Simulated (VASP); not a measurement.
# LiF (P6_3mc) in VASP: further runs

Runs on LiF. Level: PBEsol. Tasks: single point, relaxation of cell and atoms.

All numbers are computed with VASP 6.6.1; they aren't measurements. Logs are shortened: lines on timing, memory, paths and dates and some standing lists are left out, and cuts for length are marked.

## Step 1: The cell of the first run

It takes space group P6_3mc (No. 186, hexagonal). The conventional cell has a = 3.067 Å, b = 3.067 Å, c = 9.829 Å, α = 90.00°, β = 90.00°, γ = 120.00°. Li (site symmetry 3m) has 4 F at 1.86 to 1.87 Å within 2.5 Å. Li (site symmetry 3m) has 4 F at 1.86 to 1.88 Å within 2.5 Å. Within 2.5 Å of F (site symmetry 3m) lie 4 Li at 1.86 Å. Within 2.5 Å of F (site symmetry 3m) lie 4 Li at 1.87 to 1.88 Å.

## Step 2: Single point, PBEsol

Input file INCAR:

```
SYSTEM = LiF
PREC     = Accurate       ! precision mode
ENCUT    = 520            ! plane-wave cutoff, eV
EDIFF    = 1E-7           ! SCF threshold, eV
ISMEAR   = 0              ! smearing method
SIGMA    = 0.02           ! smearing width, eV
LREAL    = .FALSE.        ! projectors in reciprocal space
LASPH    = .TRUE.         ! aspherical terms in the spheres
NELM     = 80             ! most SCF steps
ALGO     = Normal         ! electronic algorithm
ISIF     = 2              ! what is computed and relaxed
LWAVE    = .FALSE.        ! write WAVECAR
LCHARG   = .FALSE.        ! write CHGCAR
GGA      = PS             ! functional
NBANDS   = 30             ! bands
```

Input file KPOINTS:

```
regular mesh
0
G
  9 9 3
  0 0 0
```

Input file POSCAR:

```
LiF
1.0
    3.0668889982      0.0000000000      0.0000000000
   -1.5334444991      2.6560037831      0.0000000000
    0.0000000000      0.0000000000      9.8292395929
Li F
4 4
Direct
    0.0000000000      0.0000000000     -0.0007669523
    0.3333333333      0.6666666667      0.2480875348
    0.6666666667      0.3333333333      0.4992330477
    0.3333333333      0.6666666667      0.7480875348
    0.0000000000      0.0000000000      0.1886457093
    0.3333333333      0.6666666667      0.4390337082
    0.6666666667      0.3333333333      0.6886457093
    0.3333333333      0.6666666667      0.9390337082
```

Potentials or basis: VASP PAW PBE potentials, release 64 (Li_sv, F).

On the command line:

```
$ cat potpaw_PBE.64/Li_sv/POTCAR potpaw_PBE.64/F/POTCAR > POTCAR
$ mpirun -np 1 vasp_std > vasp.out
```

OUTCAR:

```text
SYSTEM = LiF
   PREC = Accurate
   ENCUT = 520
   EDIFF = 1E-7
   ISMEAR = 0
   LREAL = .FALSE.
   LASPH = .TRUE.
   NELM = 80
   ISIF = 2
   GGA = PS

 ion  position               nearest neighbor table
   1  0.000  0.000  0.999-   5 1.86   8 1.87   8 1.87   8 1.87
   2  0.333  0.667  0.248-   5 1.86   5 1.86   5 1.86   6 1.88
   3  0.667  0.333  0.499-   7 1.86   6 1.87   6 1.87   6 1.87
   4  0.333  0.667  0.748-   7 1.86   7 1.86   7 1.86   8 1.88
   5  0.000  0.000  0.189-   1 1.86   2 1.86   2 1.86   2 1.86
   6  0.333  0.667  0.439-   3 1.87   3 1.87   3 1.87   2 1.88
   7  0.667  0.333  0.689-   3 1.86   4 1.86   4 1.86   4 1.86
   8  0.333  0.667  0.939-   1 1.87   1 1.87   1 1.87   4 1.88

  LATTYP: Found a hexagonal cell.
 ALAT       =     3.0668889982
 C/A-ratio  =     3.2049544665

  Lattice vectors:

 A1 = (   3.0668889982,   0.0000000000,   0.0000000000)
 A2 = (  -1.5334444991,   2.6560037831,   0.0000000000)
 A3 = (   0.0000000000,   0.0000000000,   9.8292395929)

Analysis of symmetry for initial positions (statically):
=====================================================================
 Subroutine PRICEL returns:
 Original cell was already a primitive cell.

 Routine SETGRP: Setting up the symmetry group for a
 hexagonal supercell.

 Subroutine GETGRP returns: Found 12 space group operations
 (whereof  6 operations were pure point group operations)
 out of a pool of 24 trial point group operations.

The static configuration has the point symmetry C_3v.
 The point group associated with its full space group is C_6v.

Analysis of symmetry for dynamics (positions and initial velocities):
=====================================================================
 Subroutine PRICEL returns:
 Original cell was already a primitive cell.

 Routine SETGRP: Setting up the symmetry group for a
 hexagonal supercell.

 Subroutine GETGRP returns: Found 12 space group operations
 (whereof  6 operations were pure point group operations)
 out of a pool of 24 trial point group operations.

The dynamic configuration has the point symmetry C_3v.
 The point group associated with its full space group is C_6v.

[... 108 lines left out ...]
   NELM   =     80;   NELMIN=  2; NELMDL= -5     # of ELM steps
   EDIFF  = 0.1E-06   stopping-criterion for ELM
   LREAL  =      F    real-space projection
   EDIFFG = 0.1E-05   stopping-criterion for IOM
   NSW    =      0    number of steps for IOM
   IBRION =     -1    ionic relax: 0-MD 1-quasi-New 2-CG
   NFREE  =      0    steps in history (QN), initial steepest desc. (CG)
   ISIF   =      2    stress and relaxation
   ISYM   =      2    0-nonsym 1-usesym 2-fastsym
   POTIM  = 0.5000    time-step for ionic-motion
   TEBEG  =    0.0;   TEEND  =   0.0 temperature during run
   PSTRESS=    0.0 pullay stress
   NELECT =      40.0000    total number of electrons
   NUPDOWN=      -1.0000    fix difference up-down
   EMIN   =  10.00;   EMAX   =-10.00  energy-range for DOS
   EFERMI =   0.00;   METHOD = LEGACY
   ISMEAR =     0;   SIGMA  =   0.02  broadening in eV -4-tet -1-fermi 0-gaus
   EFERMI_NEDOS =   21; number of points for ismear=-14 and -15
   IALGO  =     38    algorithm
   IMIX   =      4    mixing-type and parameters
     AMIX     =   0.40;   BMIX     =  1.00
     AMIX_MAG =   1.60;   BMIX_MAG =  1.00
  volume/ion in A,a.u.               =      10.01        67.54
  Fermi-wavevector in a.u.,A,eV,Ry     =   1.299010  2.454774 22.958850  1.687428
  Thomas-Fermi vector in A             =   2.430302
   LORBIT       =      0    0 simple, 1 ext, 2 COOP (PROOUT), +10 PAW based schemes
   GGA     = PS    functional components
   LHFCALC =     F    Hartree Fock is set to
   AEXX    =    0.0000 exact exchange contribution
   IVDW    =     0    specifies the selected vdW correction
   LEPSILON=     F    determine dielectric tensor
   LRPA    =     F    only Hartree local field effects (RPA)
 non-spin polarized calculation
 Gauss-broadening in eV      SIGMA  =   0.02
  energy-cutoff  :      520.00
  volume of cell :       80.07
 maximum number of plane-waves:      2170
 NGX is ok and might be reduce to    24

 number of electron      39.9999966 magnetization

 Free energy of the ion-electron system (eV)
  ---------------------------------------------------
  ext. energy  EPLUGINS =         0.00000000
  ---------------------------------------------------
  free energy    TOTEN  =       -39.16167368 eV

  energy without entropy =      -39.16167368  energy(sigma->0) =      -39.16167368

 E-fermi :  -2.4823     XC(G=0):  -8.9965

 val. band max:       -2.6294493151   @ k =   0.0000   0.0000   0.0000
 cond. band min:       5.0054496235   @ k =   0.0000   0.0000   0.0000
 fundamental gap:      7.6348989386
 Fermi energy:        -2.4823345815

 k-point     1 :       0.0000    0.0000    0.0000
  band No.  band energies     occupation
      1     -42.3688      2.00000
      2     -42.3515      2.00000
      3     -42.3445      2.00000
      4     -42.3274      2.00000
      5     -21.8759      2.00000
      6     -21.7815      2.00000
[... 781 lines left out ...]
     29      15.2825      0.00000
     30      15.4314      0.00000

------------------------ aborting loop because EDIFF is reached ----------------------------------------

  FORCE on cell =-STRESS in cart. coord.  units (eV):
  Direction    XX          YY          ZZ          XY          YZ          ZX
  --------------------------------------------------------------------------------------
  -------------------------------------------------------------------------------------
  Total       -0.0266194     -0.0266194     -0.0037910      0.0000000      0.0000000      0.0000000
  in kB       -0.5326747     -0.5326747     -0.0758617      0.0000000      0.0000000      0.0000000
  external PRESSURE =      -0.3804037 kB  Pullay stress =       0.0000000 kB

 VOLUME and BASIS-vectors are now :
 -----------------------------------------------------------------------------
  energy-cutoff  :      520.00
  volume of cell :       80.07
      direct lattice vectors                 reciprocal lattice vectors
     3.066888998  0.000000000  0.000000000     0.326063317  0.188252744  0.000000000
    -1.533444499  2.656003783  0.000000000     0.000000000  0.376505488  0.000000000
     0.000000000  0.000000000  9.829239593     0.000000000  0.000000000  0.101737270

 POSITION                                       TOTAL-FORCE (eV/Angst)
 -----------------------------------------------------------------------------------
      0.00000      0.00000      9.82170        -0.000000     -0.000000     -0.001995
     -0.00000      1.77067      2.43851        -0.000000     -0.000000      0.001086
      1.53344      0.88533      4.90708         0.000000      0.000000     -0.001995
     -0.00000      1.77067      7.35313         0.000000     -0.000000      0.001086
      0.00000      0.00000      1.85424         0.000000     -0.000000      0.001299
     -0.00000      1.77067      4.31537        -0.000000      0.000000     -0.000391
      1.53344      0.88533      6.76886        -0.000000      0.000000      0.001299
     -0.00000      1.77067      9.22999         0.000000     -0.000000     -0.000391
 -----------------------------------------------------------------------------------
    total drift:                               -0.000001     -0.000003      0.004172

  FREE ENERGIE OF THE ION-ELECTRON SYSTEM (eV)
  ---------------------------------------------------
  free  energy   TOTEN  =       -39.1616736756 eV

  energy  without entropy=      -39.1616736756  energy(sigma->0) =      -39.16167368
```

OSZICAR:

```text
N       E                     dE             d eps       ncg     rms          rms(c)
DAV:   1     0.305757812702E+03    0.30576E+03   -0.20564E+04  1440   0.143E+03
DAV:   2    -0.141945219946E+02   -0.31995E+03   -0.31021E+03  1632   0.368E+02
DAV:   3    -0.358670604079E+02   -0.21673E+02   -0.21483E+02  2058   0.876E+01
DAV:   4    -0.415755660057E+02   -0.57085E+01   -0.56994E+01  2578   0.266E+01
DAV:   5    -0.416236271251E+02   -0.48061E-01   -0.48060E-01  1832   0.382E+00    0.952E+00
DAV:   6    -0.390492033816E+02    0.25744E+01   -0.81667E+00  1668   0.168E+01    0.327E+00
DAV:   7    -0.391029429629E+02   -0.53740E-01   -0.60113E-01  2010   0.319E+00    0.218E+00
DAV:   8    -0.391545815412E+02   -0.51639E-01   -0.98782E-02  1656   0.262E+00    0.467E-01
DAV:   9    -0.391593839894E+02   -0.48024E-02   -0.26007E-02  1830   0.855E-01    0.119E-01
DAV:  10    -0.391616560984E+02   -0.22721E-02   -0.44116E-03  1932   0.313E-01    0.384E-02
DAV:  11    -0.391616761647E+02   -0.20066E-04   -0.91192E-05  1916   0.584E-02    0.246E-02
DAV:  12    -0.391616732999E+02    0.28648E-05   -0.94899E-06  1878   0.200E-02    0.116E-02
DAV:  13    -0.391616733439E+02   -0.44007E-07   -0.63837E-06  2018   0.163E-02    0.172E-03
DAV:  14    -0.391616735250E+02   -0.18103E-06   -0.79171E-07  1916   0.657E-03    0.315E-03
DAV:  15    -0.391616736391E+02   -0.11412E-06   -0.21414E-07  1450   0.347E-03    0.120E-03
DAV:  16    -0.391616736756E+02   -0.36495E-07   -0.33534E-08  1146   0.162E-03
   1 F= -.39161674E+02 E0= -.39161674E+02  d E =-.147413E-27
```

stdout:

```text
POSCAR found type information on POSCAR LiF
 POSCAR found :  2 types and       8 ions
 scaLAPACK will be used
 -----------------------------------------------------------------------------
|                                                                             |
|                                                                             |
|     You enforced a specific xc type in the INCAR file but a different       |
|     I HOPE YOU KNOW WHAT YOU ARE DOING!                                     |
|                                                                             |
 -----------------------------------------------------------------------------

 LDA part: xc-table for (Slater+PW92), standard interpolation
 POSCAR, INCAR and KPOINTS ok, starting setup
 FFT: planning ... GRIDC
 FFT: planning ... GRID_SOFT
 FFT: planning ... GRID
 WAVECAR not read
 entering main loop
```

Wall time 79 s (1 thread of Oxide Virtual Turin-like, shared host); peak memory 0.17 GiB.

Results:

| Property | Result |
| --- | --- |
| Free energy | -39.1617 eV |
| Band gap on the k mesh | 7.63 eV |

Levels at points of the mesh, in eV from the valence-band top:
```tsv
k point	band 16	band 17	band 18	band 19	band 20	band 21	band 22	band 23	band 24	band 25
(0.00, 0.00, 0.00)	-0.20	-0.20	-0.07	-0.07	0.00	7.63	9.23	9.29	11.77	14.84
```

Caveat: the cutoff is under 1.25 times the usual one of these potentials, so pressure, stress and relaxed cells hold a basis-set (Pulay) error; the PAW data sets were made with another functional, which shifts forces and pressure a little.

## Step 3: Single point, PBEsol

Input file INCAR:

```
  PREC = Accurate
  ENCUT = 520
  EDIFF = 1E-6
  ISMEAR = 0
  SIGMA = 0.02
  LREAL = False
  LASPH = True
  NELM = 60
  ALGO = Normal
  ISIF = 2
  LWAVE = False
  LCHARG = False
  GGA = PS
  NBANDS = 42
```

Input file KPOINTS:

```
Automatic mesh
0
Gamma
  9 9 2
```

Input file POSCAR:

```
LiF
1.0
    3.0606279226      0.0000000000      0.0000000000
   -1.5303139613      2.6505815325      0.0000000000
    0.0000000000      0.0000000000     14.8099186267
Li F
6 6
Direct
    0.0000000000      0.0000000000     -0.0001197811
    0.3333333333      0.6666666667      0.1654855105
    0.6666666667      0.3333333333      0.3329032904
    0.0000000000      0.0000000000      0.4998802189
    0.6666666667      0.3333333333      0.6654855105
    0.3333333333      0.6666666667      0.8329032904
    0.0000000000      0.0000000000      0.1254101593
    0.3333333333      0.6666666667      0.2919830585
    0.6666666667      0.3333333333      0.4593377624
    0.0000000000      0.0000000000      0.6254101593
    0.6666666667      0.3333333333      0.7919830585
    0.3333333333      0.6666666667      0.9593377624
```

Potentials or basis: VASP PAW PBE potentials, release 64 (Li_sv, F).

On the command line:

```
$ cat potpaw_PBE.64/Li_sv/POTCAR potpaw_PBE.64/F/POTCAR > POTCAR
$ mpirun -np 1 vasp_std > vasp.out
```

It took 2.4 min on 1 thread of Oxide Virtual Turin-like, shared host; peak memory 0.24 GiB.

The run converged. Its results:

```yaml
Free_energy: -58.7215 eV
Largest_force: 0.003 eV/Å
Band_gap_on_the_k_mesh: 7.64 eV
```

Forces on the atoms (eV/Å):
```
Li   0.000  0.000 -0.003
Li   0.000  0.000  0.000
Li   0.000  0.000  0.001
Li   0.000  0.000 -0.003
Li   0.000  0.000  0.000
Li   0.000  0.000  0.001
F    0.000  0.000  0.002
F    0.000  0.000  0.001
F    0.000  0.000 -0.001
F    0.000  0.000  0.002
F    0.000  0.000  0.001
F    0.000  0.000 -0.001
```

Levels at points of the mesh, in eV from the valence-band top:
| k point | band 27 | band 28 | band 29 | band 30 | band 31 | band 32 | band 33 | band 34 |
| --- | --- | --- | --- | --- | --- | --- | --- | --- |
| (0.00, 0.00, 0.00) | -0.11 | -0.05 | -0.05 | 0.00 | 7.64 | 8.40 | 8.43 | 10.22 |
| (0.00, 0.00, 0.50) | -0.06 | -0.06 | -0.06 | -0.06 | 7.85 | 7.85 | 9.25 | 9.25 |

Caveat: the cutoff is under 1.25 times the usual one of these potentials, so pressure, stress and relaxed cells hold a basis-set (Pulay) error; the PAW data sets were made with another functional, which shifts forces and pressure a little.

(Continued in part 2 of 2.)
